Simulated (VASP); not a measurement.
# Sr4TmSi (P4/mmm) in VASP: single point with PBE

Aim: the single point of Sr4TmSi with PBE.

Program: VASP 6.6.1. These are calculated values, not measurements. Logs are shortened: lines on timing, memory, paths and dates and some standing lists are left out, and cuts for length are marked.

**1. The cell of the first run**

Symmetry: P4/mmm, No. 123, tetragonal system. Conventional cell: a = 5.351 Å, b = 5.351 Å, c = 9.449 Å, α = 90.00°, β = 90.00°, γ = 90.00°. Within 4.3 Å of Sr (site symmetry 2mm) lie 2 Si at 3.28 Å and 5 Sr at 3.78 to 3.79 Å and 2 Tm at 3.90 Å. Within 5.1 Å of Tm (site symmetry 4/mmm) lie 8 Sr at 3.90 Å. Si (site symmetry 4/mmm) has 8 Sr at 3.28 Å within 4.3 Å.

The cell was generated, and may not be a known phase.

**2. Single point, PBE**

INCAR

```
SYSTEM = Sr4TmSi
ALGO     = Normal         ! electronic algorithm
EDIFF    = 1E-6           ! SCF threshold, eV
ENCUT    = 500            ! plane-wave cutoff, eV
GGA      = PE             ! functional
GGA_COMPAT= .FALSE.      
ISIF     = 2              ! what is computed and relaxed
ISMEAR   = 0              ! smearing method
LASPH    = .TRUE.         ! aspherical terms in the spheres
LCHARG   = .TRUE.         ! write CHGCAR
LELF     = .TRUE.         ! ELF
LMAXMIX  = 6              ! l up to which the mixer works
LREAL    = .FALSE.        ! projectors in reciprocal space
LVHAR    = .TRUE.       
LWAVE    = .FALSE.        ! write WAVECAR
NBANDS   = 36             ! bands
NELM     = 200            ! most SCF steps
PREC     = Accurate       ! precision mode
SIGMA    = 0.1            ! smearing width, eV
```

KPOINTS

```
k-points
0
G
  6 6 4
  0 0 0
```

POSCAR

```
Sr4TmSi
1.0
    5.3511284838      0.0000000000      0.0000000000
    0.0000000000      5.3511284838      0.0000000000
    0.0000000000      0.0000000000      9.4485776895
Sr Tm Si
4 1 1
Direct
    0.5000000000      0.0000000000      0.7996679617
    0.0000000000      0.5000000000      0.2003320383
    0.5000000000      0.0000000000      0.2003320383
    0.0000000000      0.5000000000      0.7996679617
    0.5000000000      0.5000000000      0.5000000000
    0.0000000000      0.0000000000      0.0000000000
```

Potentials or basis: VASP PAW PBE potentials, release 64 (Sr_sv, Tm_3, Si), 4f in core.

Run with:

```console
> cat potpaw_PBE.64/Sr_sv/POTCAR potpaw_PBE.64/Tm_3/POTCAR potpaw_PBE.64/Si/POTCAR > POTCAR
> mpirun -np 1 vasp_std > vasp.out
```

OUTCAR:

```text
SYSTEM = Sr4TmSi
   EDIFF = 1E-6
   ENCUT = 500
   GGA = PE
   ISIF = 2
   ISMEAR = 0
   LASPH = .TRUE.
   LREAL = .FALSE.
   NELM = 200
   PREC = Accurate

 ion  position               nearest neighbor table
   1  0.500  0.000  0.800-   6 3.28   6 3.28   4 3.78   4 3.78   4 3.78   4 3.78   3 3.79   5 3.90
                             5 3.90
   2  0.000  0.500  0.200-   6 3.28   6 3.28   3 3.78   3 3.78   3 3.78   3 3.78   4 3.79   5 3.90
                             5 3.90
   3  0.500  0.000  0.200-   6 3.28   6 3.28   2 3.78   2 3.78   2 3.78   2 3.78   1 3.79   5 3.90
                             5 3.90
   4  0.000  0.500  0.800-   6 3.28   6 3.28   1 3.78   1 3.78   1 3.78   1 3.78   2 3.79   5 3.90
                             5 3.90
   5  0.500  0.500  0.500-   1 3.90   2 3.90   3 3.90   4 3.90   1 3.90   3 3.90   2 3.90   4 3.90

   6  0.000  0.000  0.000-   1 3.28   2 3.28   3 3.28   4 3.28   2 3.28   4 3.28   1 3.28   3 3.28

  LATTYP: Found a simple tetragonal cell.
 ALAT       =     5.3511284838
 C/A-ratio  =     1.7657168424

  Lattice vectors:

 A1 = (   5.3511284838,   0.0000000000,   0.0000000000)
 A2 = (   0.0000000000,   5.3511284838,   0.0000000000)
 A3 = (   0.0000000000,   0.0000000000,   9.4485776895)

Analysis of symmetry for initial positions (statically):
=====================================================================
 Subroutine PRICEL returns:
 Original cell was already a primitive cell.

 Routine SETGRP: Setting up the symmetry group for a
 simple tetragonal supercell.

 Subroutine GETGRP returns: Found 16 space group operations
 (whereof 16 operations were pure point group operations)
 out of a pool of 16 trial point group operations.

The static configuration has the point symmetry D_4h.

Analysis of symmetry for dynamics (positions and initial velocities):
=====================================================================
 Subroutine PRICEL returns:
 Original cell was already a primitive cell.

 Routine SETGRP: Setting up the symmetry group for a
 simple tetragonal supercell.

 Subroutine GETGRP returns: Found 16 space group operations
 (whereof 16 operations were pure point group operations)
 out of a pool of 16 trial point group operations.

The dynamic configuration has the point symmetry D_4h.

 Subroutine INISYM returns: Found 16 space group operations
 (whereof 16 operations are pure point group operations),
 and found     1 'primitive' translations

----------------------------------------------------------------------------------------

                                     Primitive cell

  volume of cell :     270.5560

  direct lattice vectors                    reciprocal lattice vectors
     5.351128484  0.000000000  0.000000000     0.186876470  0.000000000  0.000000000
     0.000000000  5.351128484  0.000000000     0.000000000  0.186876470  0.000000000
     0.000000000  0.000000000  9.448577690     0.000000000  0.000000000  0.105836035

  length of vectors
     5.351128484  5.351128484  9.448577690     0.186876470  0.186876470  0.105836035

  position of ions in fractional coordinates (direct lattice)
     0.500000000  0.000000000  0.799667962
     0.000000000  0.500000000  0.200332038
     0.500000000  0.000000000  0.200332038
     0.000000000  0.500000000  0.799667962
     0.500000000  0.500000000  0.500000000
     0.000000000  0.000000000  0.000000000

  ion indices of the primitive-cell ions
   primitive index   ion index
                 1           1
                 2           2
                 3           3
                 4           4
                 5           5
                 6           6

----------------------------------------------------------------------------------------

 KPOINTS: k-points

Automatic generation of k-mesh.
 Grid dimensions read from file:
 generate k-points for:    6    6    4

 Generating k-lattice:

  Cartesian coordinates                     Fractional coordinates (reciprocal lattice)
     0.031146078  0.000000000  0.000000000     0.166666667  0.000000000  0.000000000
     0.000000000  0.031146078  0.000000000     0.000000000  0.166666667  0.000000000
     0.000000000  0.000000000  0.026459009     0.000000000  0.000000000  0.250000000

  Length of vectors
     0.031146078  0.031146078  0.026459009

  Shift w.r.t. Gamma in fractional coordinates (k-lattice)
     0.000000000  0.000000000  0.000000000

 Subroutine IBZKPT returns following result:
 ===========================================

 Found     30 irreducible k-points:

 Following reciprocal coordinates:
            Coordinates               Weight
  0.000000  0.000000  0.000000      1.000000
  0.166667  0.000000  0.000000      4.000000
  0.333333  0.000000  0.000000      4.000000
  0.500000  0.000000  0.000000      2.000000
  0.166667  0.166667  0.000000      4.000000
  0.333333  0.166667  0.000000      8.000000
[... 16 lines left out ...]
  0.333333  0.000000  0.500000      4.000000
  0.500000  0.000000  0.500000      2.000000
 [... further k-points ...]
   k-points           NKPTS =     30   k-points in BZ     NKDIM =     30   number of bands    NBANDS=     36
   number of dos      NEDOS =    301   number of ions     NIONS =      6
   total plane-waves  NPLWV = 112000
   dimension x,y,z NGX =    40 NGY =   40 NGZ =   70
   dimension x,y,z NGXF=    80 NGYF=   80 NGZF=  140
   ions per type =               4   1   1
   NGX,Y,Z   is equivalent  to a cutoff of  12.43, 12.43, 12.32 a.u.
   NGXF,Y,Z  is equivalent  to a cutoff of  24.85, 24.85, 24.63 a.u.
 SYSTEM =  Sr4TmSi
   PREC   = accura    normal or accurate (medium, high low for compatibility)
   ISTART =      0    job   : 0-new  1-cont  2-samecut
   ICHARG =      2    charge: 1-file 2-atom 10-const
   ISPIN  =      1    spin polarized calculation?
   LNONCOLLINEAR =      F non collinear calculations
   LSORBIT =      F    spin-orbit coupling
   LASPH  =      T    aspherical Exc in radial PAW
   ENCUT  =  500.0 eV  36.75 Ry    6.06 a.u.   9.76  9.76 17.23*2*pi/ulx,y,z
   NELM   =    200;   NELMIN=  2; NELMDL= -5     # of ELM steps
   EDIFF  = 0.1E-05   stopping-criterion for ELM
   LREAL  =      F    real-space projection
   EDIFFG = 0.1E-04   stopping-criterion for IOM
   NSW    =      0    number of steps for IOM
   IBRION =     -1    ionic relax: 0-MD 1-quasi-New 2-CG
   NFREE  =      0    steps in history (QN), initial steepest desc. (CG)
   ISIF   =      2    stress and relaxation
   ISYM   =      2    0-nonsym 1-usesym 2-fastsym
   POTIM  = 0.5000    time-step for ionic-motion
   TEBEG  =    0.0;   TEEND  =   0.0 temperature during run
   PSTRESS=    0.0 pullay stress
   NELECT =      53.0000    total number of electrons
   NUPDOWN=      -1.0000    fix difference up-down
   EMIN   =  10.00;   EMAX   =-10.00  energy-range for DOS
   EFERMI =   0.00;   METHOD = LEGACY
   ISMEAR =     0;   SIGMA  =   0.10  broadening in eV -4-tet -1-fermi 0-gaus
   EFERMI_NEDOS =   21; number of points for ismear=-14 and -15
   IALGO  =     38    algorithm
   IMIX   =      4    mixing-type and parameters
     AMIX     =   0.40;   BMIX     =  1.00
     AMIX_MAG =   1.60;   BMIX_MAG =  1.00
  volume/ion in A,a.u.               =      45.09       304.30
  Fermi-wavevector in a.u.,A,eV,Ry     =   0.950782  1.796718 12.299488  0.903987
  Thomas-Fermi vector in A             =   2.079191
   LORBIT       =      0    0 simple, 1 ext, 2 COOP (PROOUT), +10 PAW based schemes
   GGA     = PE    functional components
   LHFCALC =     F    Hartree Fock is set to
   AEXX    =    0.0000 exact exchange contribution
   IVDW    =     0    specifies the selected vdW correction
   LEPSILON=     F    determine dielectric tensor
   LRPA    =     F    only Hartree local field effects (RPA)
 non-spin polarized calculation
 Gauss-broadening in eV      SIGMA  =   0.10
  energy-cutoff  :      500.00
  volume of cell :      270.56
 maximum number of plane-waves:      6888
 NGX is ok and might be reduce to    40

 number of electron      52.9999999 magnetization

 Free energy of the ion-electron system (eV)
  ---------------------------------------------------
  ext. energy  EPLUGINS =         0.00000000
  ---------------------------------------------------
  free energy    TOTEN  =       -14.98396535 eV

  energy without entropy =      -14.92753126  energy(sigma->0) =      -14.95574830

 E-fermi :   1.7391     XC(G=0):  -7.7385

 val. band max:        1.7264631154   @ k =   0.1667   0.0000   0.2500
 cond. band min:       1.7394915861   @ k =   0.5000   0.0000   0.2500
 fundamental gap:      0.0130284707
 Fermi energy:         1.7391271977

 k-point     1 :       0.0000    0.0000    0.0000
  band No.  band energies     occupation
      1     -34.3473      2.00000
      2     -34.3358      2.00000
      3     -34.3016      2.00000
      4     -34.2908      2.00000
      5     -25.3808      2.00000
      6     -25.3808      2.00000
[... 28 lines left out ...]
     35       3.4464      0.00000
     36       3.8467      0.00000

 k-point     2 :       0.1667    0.0000    0.0000
  band No.  band energies     occupation
      1     -34.3442      2.00000
      2     -34.3327      2.00000
      3     -34.3047      2.00000
      4     -34.2937      2.00000
      5     -25.3812      2.00000
      6     -25.3808      2.00000
[... 28 lines left out ...]
     35       3.7193      0.00000
     36       3.9387      0.00000

 k-point     3 :       0.3333    0.0000    0.0000
  band No.  band energies     occupation
      1     -34.3358      2.00000
      2     -34.3244      2.00000
      3     -34.3130      2.00000
      4     -34.3019      2.00000
      5     -25.3819      2.00000
      6     -25.3808      2.00000
[... 28 lines left out ...]
     35       3.8152      0.00000
     36       4.0108      0.00000
[... 742 lines left out ...]
 k-point    23 :       0.3333    0.0000    0.5000
  band No.  band energies     occupation
      1     -34.3358      2.00000
      2     -34.3245      2.00000
      3     -34.3129      2.00000
      4     -34.3020      2.00000
      5     -25.3819      2.00000
      6     -25.3808      2.00000
[... 28 lines left out ...]
     35       3.5134      0.00000
     36       4.1404      0.00000

 k-point    24 :       0.5000    0.0000    0.5000
  band No.  band energies     occupation
      1     -34.3244      2.00000
      2     -34.3243      2.00000
      3     -34.3132      2.00000
      4     -34.3132      2.00000
      5     -25.3823      2.00000
      6     -25.3808      2.00000
[... 28 lines left out ...]
     35       3.6183      0.00000
     36       4.1422      0.00000

 [... further k-points ...]

------------------------ aborting loop because EDIFF is reached ----------------------------------------

  FORCE on cell =-STRESS in cart. coord.  units (eV):
  Direction    XX          YY          ZZ          XY          YZ          ZX
  --------------------------------------------------------------------------------------
  -------------------------------------------------------------------------------------
  Total        0.0522636      0.0522636      0.0441252      0.0000000      0.0000000      0.0000000
  in kB        0.3094942      0.3094942      0.2613002      0.0000000      0.0000000      0.0000000
  external PRESSURE =       0.2934296 kB  Pullay stress =       0.0000000 kB

 VOLUME and BASIS-vectors are now :
 -----------------------------------------------------------------------------
  energy-cutoff  :      500.00
  volume of cell :      270.56
      direct lattice vectors                 reciprocal lattice vectors
     5.351128484  0.000000000  0.000000000     0.186876470  0.000000000  0.000000000
     0.000000000  5.351128484  0.000000000     0.000000000  0.186876470  0.000000000
     0.000000000  0.000000000  9.448577690     0.000000000  0.000000000  0.105836035

 POSITION                                       TOTAL-FORCE (eV/Angst)
 -----------------------------------------------------------------------------------
      2.67556      0.00000      7.55572        -0.000000     -0.000000     -0.001332
      0.00000      2.67556      1.89285        -0.000000      0.000000      0.001332
      2.67556      0.00000      1.89285        -0.000000     -0.000000      0.001332
      0.00000      2.67556      7.55572         0.000000      0.000000     -0.001332
      2.67556      2.67556      4.72429         0.000000     -0.000000      0.000000
      0.00000      0.00000      0.00000         0.000000     -0.000000      0.000000
 -----------------------------------------------------------------------------------
    total drift:                               -0.000000      0.000000     -0.000000

  FREE ENERGIE OF THE ION-ELECTRON SYSTEM (eV)
  ---------------------------------------------------
  free  energy   TOTEN  =       -14.9839653471 eV

  energy  without entropy=      -14.9275312559  energy(sigma->0) =      -14.95574830
```

Wall time 4.7 min (1 thread of Intel Xeon Platinum 8259CL at 2.50GHz (Skylake/Cascade Lake), shared host); peak memory 0.49 GiB.

What came out:

```
Free energy            : -14.9840 eV
Pressure               : 0.0 GPa
Band gap on the k mesh : zero (an odd number of electrons rules out a gap without spin polarisation)
```

Caveat: spin-orbit coupling is left out, which moves the levels of the heavy elements; the 4f electrons are frozen in the core, so they carry no moment and show no levels. Spin polarisation is off, so any magnetic state and its effect on volume and gap are missing.
